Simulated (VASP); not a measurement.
# SnSe2 in VASP: settings compared

SnSe2 is run at these levels: PBE, r2SCAN; tasks: single point.

All numbers are computed with VASP 6.6.1; they aren't measurements. Logs are shortened: lines on timing, memory, paths and dates and some standing lists are left out, and cuts for length are marked.

**1. The cell of the first run**

The cell holds a slab with vacuum, 3 atoms: a = 3.835 Å, b = 3.835 Å, c = 30.065 Å, α = 90.00°, β = 90.00°, γ = 120.00°.

**2. Single point, PBE**

INCAR

```
SYSTEM = SnSe2
ALGO     = Normal         ! electronic algorithm
DIPOL    = 0.5 0.5 0.299
EDIFF    = 1E-7           ! SCF threshold, eV
ENCUT    = 520            ! plane-wave cutoff, eV
GGA      = PE             ! functional
IDIPOL   = 3            
ISIF     = 2              ! what is computed and relaxed
ISMEAR   = 0              ! smearing method
LASPH    = .TRUE.         ! aspherical terms in the spheres
LCHARG   = .FALSE.        ! write CHGCAR
LDIPOL   = .TRUE.       
LREAL    = .FALSE.        ! projectors in reciprocal space
LWAVE    = .FALSE.        ! write WAVECAR
NBANDS   = 20             ! bands
NELM     = 80             ! most SCF steps
PREC     = Accurate       ! precision mode
SIGMA    = 0.01           ! smearing width, eV
```

KPOINTS

```
k-points
0
G
  6 6 1
  0 0 0
```

POSCAR

```
SnSe2
1.0
    3.8351924916      0.0000000000      0.0000000000
   -1.9175962458      3.3213741261      0.0000000000
    0.0000000000      0.0000000000     30.0650267632
Sn Se
1 2
Direct
    0.0000000000      0.0000000000      0.2993511388
    0.3333333333      0.6666666667      0.3516920296
    0.6666666667      0.3333333333      0.2470102480
```

Potentials or basis: VASP PAW PBE potentials, release 64 (Sn_d, Se).

Command:

```sh
$ cat potpaw_PBE.64/Sn_d/POTCAR potpaw_PBE.64/Se/POTCAR > POTCAR
$ mpirun -np 1 vasp_std > vasp.out
```

OUTCAR:

```text
SYSTEM = SnSe2
   EDIFF = 1E-7
   ENCUT = 520
   GGA = PE
   ISIF = 2
   ISMEAR = 0
   LASPH = .TRUE.
   LREAL = .FALSE.
   NELM = 80
   PREC = Accurate

 ion  position               nearest neighbor table
   1  0.000  0.000  0.299-   3 2.72   2 2.72   3 2.72   2 2.72   3 2.72   2 2.72
   2  0.333  0.667  0.352-   1 2.72   1 2.72   1 2.72
   3  0.667  0.333  0.247-   1 2.72   1 2.72   1 2.72

  LATTYP: Found a hexagonal cell.
 ALAT       =     3.8351924916
 C/A-ratio  =     7.8392484416

  Lattice vectors:

 A1 = (   3.8351924916,   0.0000000000,   0.0000000000)
 A2 = (  -1.9175962458,   3.3213741261,   0.0000000000)
 A3 = (   0.0000000000,   0.0000000000,  30.0650267632)

Analysis of symmetry for initial positions (statically):
=====================================================================
 Subroutine PRICEL returns:
 Original cell was already a primitive cell.

 Routine SETGRP: Setting up the symmetry group for a
 hexagonal supercell.

 Subroutine GETGRP returns: Found 12 space group operations
 (whereof  6 operations were pure point group operations)
 out of a pool of 24 trial point group operations.

The static configuration has the point symmetry C_3v.
 The point group associated with its full space group is D_3d.

Analysis of symmetry for dynamics (positions and initial velocities):
=====================================================================
 Subroutine PRICEL returns:
 Original cell was already a primitive cell.

 Routine SETGRP: Setting up the symmetry group for a
 hexagonal supercell.

 Subroutine GETGRP returns: Found 12 space group operations
 (whereof  6 operations were pure point group operations)
 out of a pool of 24 trial point group operations.

The dynamic configuration has the point symmetry C_3v.
 The point group associated with its full space group is D_3d.

 Subroutine INISYM returns: Found 12 space group operations
 (whereof  6 operations are pure point group operations),
 and found     1 'primitive' translations

----------------------------------------------------------------------------------------

                                     Primitive cell

  volume of cell :     382.9716

  direct lattice vectors                    reciprocal lattice vectors
     3.835192492  0.000000000  0.000000000     0.260743105  0.150540102  0.000000000
    -1.917596246  3.321374126  0.000000000     0.000000000  0.301080204  0.000000000
     0.000000000  0.000000000 30.065026763     0.000000000  0.000000000  0.033261238

  length of vectors
     3.835192492  3.835192492 30.065026763     0.301080204  0.301080204  0.033261238

  position of ions in fractional coordinates (direct lattice)
     0.000000000  0.000000000  0.299351139
     0.333333333  0.666666667  0.351692030
     0.666666667  0.333333333  0.247010248

  ion indices of the primitive-cell ions
   primitive index   ion index
                 1           1
                 2           2
                 3           3

----------------------------------------------------------------------------------------

 KPOINTS: k-points

Automatic generation of k-mesh.
 Grid dimensions read from file:
 generate k-points for:    6    6    1

 Generating k-lattice:

  Cartesian coordinates                     Fractional coordinates (reciprocal lattice)
     0.043457184  0.025090017  0.000000000     0.166666667  0.000000000  0.000000000
     0.000000000  0.050180034  0.000000000     0.000000000  0.166666667  0.000000000
     0.000000000  0.000000000  0.033261238     0.000000000  0.000000000  1.000000000

  Length of vectors
     0.050180034  0.050180034  0.033261238

  Shift w.r.t. Gamma in fractional coordinates (k-lattice)
     0.000000000  0.000000000  0.000000000

 Subroutine IBZKPT returns following result:
 ===========================================

 Found      7 irreducible k-points:

 Following reciprocal coordinates:
            Coordinates               Weight
  0.000000  0.000000  0.000000      1.000000
  0.166667 -0.000000  0.000000      6.000000
  0.333333 -0.000000  0.000000      6.000000
  0.500000  0.000000  0.000000      3.000000
  0.166667  0.166667  0.000000      6.000000
  0.333333  0.166667  0.000000     12.000000
  0.333333  0.333333  0.000000      2.000000
   k-points           NKPTS =      7   k-points in BZ     NKDIM =      7   number of bands    NBANDS=     20
   number of dos      NEDOS =    301   number of ions     NIONS =      3
   total plane-waves  NPLWV = 201600
   dimension x,y,z NGX =    30 NGY =   30 NGZ =  224
   dimension x,y,z NGXF=    60 NGYF=   60 NGZF=  448
   ions per type =               1   2
   NGX,Y,Z   is equivalent  to a cutoff of  13.00, 13.00, 12.39 a.u.
   NGXF,Y,Z  is equivalent  to a cutoff of  26.01, 26.01, 24.77 a.u.
 SYSTEM =  SnSe2
   PREC   = accura    normal or accurate (medium, high low for compatibility)
   ISTART =      0    job   : 0-new  1-cont  2-samecut
   ICHARG =      2    charge: 1-file 2-atom 10-const
   ISPIN  =      1    spin polarized calculation?
   LNONCOLLINEAR =      F non collinear calculations
   LSORBIT =      F    spin-orbit coupling
   LASPH  =      T    aspherical Exc in radial PAW
   ENCUT  =  520.0 eV  38.22 Ry    6.18 a.u.   7.13  7.13 55.90*2*pi/ulx,y,z
   NELM   =     80;   NELMIN=  2; NELMDL= -5     # of ELM steps
   EDIFF  = 0.1E-06   stopping-criterion for ELM
   LREAL  =      F    real-space projection
   EDIFFG = 0.1E-05   stopping-criterion for IOM
   NSW    =      0    number of steps for IOM
   IBRION =     -1    ionic relax: 0-MD 1-quasi-New 2-CG
   NFREE  =      0    steps in history (QN), initial steepest desc. (CG)
   ISIF   =      2    stress and relaxation
   ISYM   =      2    0-nonsym 1-usesym 2-fastsym
   POTIM  = 0.5000    time-step for ionic-motion
   TEBEG  =    0.0;   TEEND  =   0.0 temperature during run
   PSTRESS=    0.0 pullay stress
   NELECT =      26.0000    total number of electrons
   NUPDOWN=      -1.0000    fix difference up-down
   EMIN   =  10.00;   EMAX   =-10.00  energy-range for DOS
   EFERMI =   0.00;   METHOD = LEGACY
   ISMEAR =     0;   SIGMA  =   0.01  broadening in eV -4-tet -1-fermi 0-gaus
   EFERMI_NEDOS =   21; number of points for ismear=-14 and -15
   IALGO  =     38    algorithm
   IMIX   =      4    mixing-type and parameters
     AMIX     =   0.40;   BMIX     =  1.00
     AMIX_MAG =   1.60;   BMIX_MAG =  1.00
  volume/ion in A,a.u.               =     127.66       861.47
  Fermi-wavevector in a.u.,A,eV,Ry     =   0.667847  1.262048  6.068468  0.446020
  Thomas-Fermi vector in A             =   1.742579
   LORBIT       =      0    0 simple, 1 ext, 2 COOP (PROOUT), +10 PAW based schemes
   GGA     = PE    functional components
   LHFCALC =     F    Hartree Fock is set to
   AEXX    =    0.0000 exact exchange contribution
   IVDW    =     0    specifies the selected vdW correction
   LEPSILON=     F    determine dielectric tensor
   LRPA    =     F    only Hartree local field effects (RPA)
 non-spin polarized calculation
 Gauss-broadening in eV      SIGMA  =   0.01
  energy-cutoff  :      520.00
  volume of cell :      382.97
 maximum number of plane-waves:     10395
 NGX is ok and might be reduce to    30
   NGX = 15   NGY = 15   NGZ =111

 dipolmoment           0.000000      0.000000     -0.000003 electrons x Angstroem

 number of electron      26.0000001 magnetization

 dipolmoment           0.000000      0.000000      0.000001 electrons x Angstroem

 Free energy of the ion-electron system (eV)
  ---------------------------------------------------
  ext. energy  EPLUGINS =         0.00000000
  ---------------------------------------------------
  free energy    TOTEN  =       -11.83691262 eV

  energy without entropy =      -11.83691262  energy(sigma->0) =      -11.83691262

 E-fermi :  -3.9405     XC(G=0):  -2.2720

 val. band max:       -4.0079746022   @ k =   0.1667  -0.0000   0.0000
 cond. band min:      -3.1603073459   @ k =   0.5000   0.0000   0.0000
 fundamental gap:      0.8476672563
 Fermi energy:        -3.9404727590

 k-point     1 :       0.0000    0.0000    0.0000
  band No.  band energies     occupation
      1     -25.1335      2.00000
      2     -25.1335      2.00000
      3     -25.0976      2.00000
      4     -25.0866      2.00000
      5     -25.0866      2.00000
      6     -17.5156      2.00000
[... 12 lines left out ...]
     19       1.6597      0.00000
     20       2.1304      0.00000

 k-point     2 :       0.1667   -0.0000    0.0000
  band No.  band energies     occupation
      1     -25.1444      2.00000
      2     -25.1248      2.00000
      3     -25.0941      2.00000
      4     -25.0889      2.00000
      5     -25.0852      2.00000
      6     -17.2547      2.00000
[... 12 lines left out ...]
     19       2.2164      0.00000
     20       2.5390      0.00000

 k-point     3 :       0.3333   -0.0000    0.0000
  band No.  band energies     occupation
      1     -25.1698      2.00000
      2     -25.1144      2.00000
      3     -25.1039      2.00000
      4     -25.0754      2.00000
      5     -25.0730      2.00000
      6     -16.5689      2.00000
[... 12 lines left out ...]
     19       2.9475      0.00000
     20       3.3875      0.00000

 k-point     4 :       0.5000    0.0000    0.0000
  band No.  band energies     occupation
      1     -25.1833      2.00000
      2     -25.1128      2.00000
      3     -25.1084      2.00000
      4     -25.0667      2.00000
      5     -25.0647      2.00000
      6     -15.9962      2.00000
[... 12 lines left out ...]
     19       4.5756      0.00000
     20       4.6283      0.00000

 k-point     5 :       0.1667    0.1667    0.0000
  band No.  band energies     occupation
      1     -25.1572      2.00000
      2     -25.1219      2.00000
      3     -25.0971      2.00000
      4     -25.0874      2.00000
      5     -25.0733      2.00000
      6     -16.7754      2.00000
[... 12 lines left out ...]
     19       2.9282      0.00000
     20       3.1933      0.00000

 k-point     6 :       0.3333    0.1667    0.0000
  band No.  band energies     occupation
      1     -25.1698      2.00000
      2     -25.1238      2.00000
      3     -25.1006      2.00000
      4     -25.0770      2.00000
      5     -25.0652      2.00000
      6     -16.0608      2.00000
[... 12 lines left out ...]
     19       3.9337      0.00000
     20       4.3747      0.00000

 k-point     7 :       0.3333    0.3333    0.0000
  band No.  band energies     occupation
      1     -25.1485      2.00000
      2     -25.1485      2.00000
      3     -25.0859      2.00000
      4     -25.0859      2.00000
      5     -25.0679      2.00000
      6     -15.6163      2.00000
[... 12 lines left out ...]
     19       4.7006      0.00000
     20       4.7011      0.00000

------------------------ aborting loop because EDIFF is reached ----------------------------------------

 vacuum level on the upper side and lower side of the slab       (xc-potential included)        -0.007        -0.007

  FORCE on cell =-STRESS in cart. coord.  units (eV):
  Direction    XX          YY          ZZ          XY          YZ          ZX
  --------------------------------------------------------------------------------------
  -------------------------------------------------------------------------------------
  Total        0.9937176      0.9937176      0.9719261      0.0000000      0.0000000      0.0000000
  in kB        4.1572581      4.1572581      4.0660924      0.0000000      0.0000000      0.0000000
  external PRESSURE =       4.1268695 kB  Pullay stress =       0.0000000 kB

 VOLUME and BASIS-vectors are now :
 -----------------------------------------------------------------------------
  energy-cutoff  :      520.00
  volume of cell :      382.97
      direct lattice vectors                 reciprocal lattice vectors
     3.835192492  0.000000000  0.000000000     0.260743105  0.150540102  0.000000000
    -1.917596246  3.321374126  0.000000000     0.000000000  0.301080204  0.000000000
     0.000000000  0.000000000 30.065026763     0.000000000  0.000000000  0.033261238

 POSITION                                       TOTAL-FORCE (eV/Angst)
 -----------------------------------------------------------------------------------
      0.00000      0.00000      9.00000         0.000000      0.000000     -0.000000
     -0.00000      2.21425     10.57363        -0.000000     -0.000000      0.312544
      1.91760      1.10712      7.42637         0.000000      0.000000     -0.312544
 -----------------------------------------------------------------------------------
    total drift:                                0.000000      0.000000      0.000015

  FREE ENERGIE OF THE ION-ELECTRON SYSTEM (eV)
  ---------------------------------------------------
  free  energy   TOTEN  =       -11.8369126169 eV

  energy  without entropy=      -11.8369126169  energy(sigma->0) =      -11.83691262

 vacuum level on the upper side and lower side of the slab         2.025         2.025
```

Run time: 55 s. Hardware: 1 thread of Intel Xeon 6975P-C (Granite Rapids), shared host; peak memory 0.47 GiB.

What came out:

```yaml
Free_energy: -11.8369 eV
Largest_force: 0.313 eV/Å
Band_gap_on_the_k_mesh: 0.85 eV (least direct gap 1.16 eV)
```

Forces in eV/Å, atoms in the order of the input:
```
Sn   0.000  0.000  0.000
Se   0.000  0.000  0.313
Se   0.000  0.000 -0.313
```

Levels at points of the mesh, in eV from the valence-band top:
```
           k point  band 10  band 11  band 12  band 13  band 14  band 15  band 16  band 17
(0.00, 0.00, 0.00)    -0.48    -0.48    -0.08    -0.08     1.62     3.09     4.63     4.63
(0.50, 0.00, 0.00)    -2.25    -2.25    -0.66    -0.31     0.85     4.14     5.53     5.70
```

Caveat: spin-orbit coupling is left out, which moves the levels of the heavy elements.

(Part 1 of 2 ends here.)
